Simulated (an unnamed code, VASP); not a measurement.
# HfNbF3: VASP beside the unnamed code

File INCAR:

```
SYSTEM = HfNbF3
PREC = Accurate
ENCUT = 600
EDIFF = 1E-6
ISMEAR = 0
SIGMA = 0.1
LREAL = .False.
LASPH = .True.
NELM = 80
ALGO = Normal
ISIF = 3
LWAVE = .False.
LCHARG = .False.
GGA = PE
IBRION = 2
NSW = 90
EDIFFG = -0.04
```

The input KPOINTS:

```
regular mesh
0
Gamma
  6 4 4
  0 0 0
```

The input POSCAR:

```
HfNbF3
1.0
    2.9873433355      0.0000000000      0.0000000000
    0.0000000000      3.7282774317      3.3890562735
    0.0000000000     -3.7282774317      3.3890562735
Hf Nb F
1 1 3
Direct
    0.5000000000      0.2758737670      0.2758737670
    0.0000000000      0.9241204181      0.9241204181
    0.5000000000      0.6309783554      0.0455146639
    0.5000000000      0.0455146639      0.6309783554
    0.0000000000      0.5165127956      0.5165127956
```

Input for the unnamed code:

```yaml
crystal:
  lattice:
    - [2.9873433355, 0.0, 0.0]
    - [0.0, 3.7282774317, 3.3890562735]
    - [0.0, -3.7282774317, 3.3890562735]
  atoms:
    - { symbol: Hf, position: [0.5, 0.275873767, 0.275873767] }
    - { symbol: Nb, position: [0.0, 0.9241204181, 0.9241204181] }
    - { symbol: F, position: [0.5, 0.6309783554, 0.0455146639] }
    - { symbol: F, position: [0.5, 0.0455146639, 0.6309783554] }
    - { symbol: F, position: [0.0, 0.5165127956, 0.5165127956] }
basis:
  ecutwfc: 420
kpoints:
  mp_grid: { grid: [6, 4, 4] }
hamiltonian:
  xc: pbe
scf:
  occupations: { method: gaussian, width: 0.1 }
  lower_state_search: "off"
output:
  forces: true
  stress: true
  eigenvalues: true
relax:
  adjacent_minimum: "off"
  f_tol: 0.04
  max_steps: 70
  cell: { stress_tol: 0.4 }
```

Change from the starting cell: species swapped into the ZrPbO3 type (Amm2, No. 38).

Alike in both runs: task relaxation of cell and atoms; functional PBE; k mesh 6 × 4 × 4; occupations gaussian, width 0.1 eV; no spin polarisation.

```csv
,VASP,unnamed code
version,VASP 6.6.1,unnamed code
potentials or method,"VASP PAW PBE potentials, release 64 (Hf_pv, Nb_sv, F)","scalar-relativistic, plane waves, PAW"
plane-wave cutoff (eV),600,420
valence electrons in the cell,44,60
```

The unnamed code gave:

- gap on the k mesh at the Fermi level, each at its own relaxed structure (eV): 0.33
- relaxed volume (Å³/atom): 14.85
- relaxed length of the cell vector where the two differ most in proportion (Å): 2.948

Q: Which values does VASP return?

A: gap on the k mesh at the Fermi level, each at its own relaxed structure (eV): 0.31; relaxed volume (Å³/atom): 14.71; relaxed length of the cell vector where the two differ most in proportion (Å): 2.938.

VASP's potentials hold 44 valence electrons a cell and the unnamed code's 60, so a difference there can come from the potentials and not from the codes.

Spin-orbit coupling is off throughout.

How long it took:

|  | VASP | unnamed code |
| --- | --- | --- |
| wall time | not given | 107 s |
| run on | 1 core | 1 thread |
| processor | Intel Xeon Platinum 8175M (Skylake/Cascade Lake) | Intel Xeon at 2.5 GHz (Skylake/Cascade Lake) |
| launch command | `mpirun -np 1 vasp_std > vasp.out` | `dft run input.yaml --threads 1 --pin off --max-ram 2560MiB --backend cpu --events-out ev --progress --plain --runs-dir out` |

Each run was timed once on a shared host, so it is rough. The unnamed code's time covers its whole relaxation, of 7 steps. The unnamed code was a development build. These times show the scale of the cost.
